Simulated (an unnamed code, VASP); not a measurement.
## Al3SiNO: VASP beside the unnamed code

```
Al Si N O
1.0
     2.50402    1.44570    4.07632
    -2.50402    1.44570    4.07632
     0.00000   -2.89139    4.07632
Al Si N O
3 1 1 1
Cartesian
  -1.2511 -0.7223 5.6061
  1.2511 -0.7223 5.6061
  0.0000 1.4446 5.6061
  0.0000 0.0000 3.0595
  0.0000 0.0000 7.6416
  0.0000 0.0000 12.2248
```

Change from the starting cell: species swapped into the ZrScMnNi3 type (R3m, No. 160).

Alike in both runs: task relaxation of cell and atoms; functional PBE; k mesh 6 × 6 × 6; occupations gaussian, width 0.1 eV; no spin polarisation.

```csv
,VASP,unnamed code
version,VASP 6.6.1,unnamed code
potentials or method,"VASP PAW PBE potentials, release 64 (Al, Si, N, O), cutoff 600 eV","scalar-relativistic, plane waves, PAW"
valence electrons in the cell,24,24
```

```tsv
	VASP	unnamed code	unnamed code less VASP
gap on the k mesh at the Fermi level, each at its own relaxed structure (eV)	none	none	-
relaxed volume (Å³/atom)	12.04	12.06	+0.019
relaxed length of the cell vector where the two differ most in proportion (Å)	4.253	4.255	+0.0026
```

A gap of «none» marks a metal or a gap that the smearing closes.

Noted on VASP's run: the volume moved by over 15 %.

Time and hardware:

- unnamed code: 102 s of wall time on 1 thread of an Arm Neoverse V2, started by `dft run input.yaml --threads 1 --pin off --max-ram 2560MiB --backend cpu --events-out ev --progress --plain --runs-dir out`.

Each run was timed once on a shared host, so it is rough. The unnamed code's time covers its whole relaxation, of 19 steps. The unnamed code was a development build. These times show the scale of the cost.
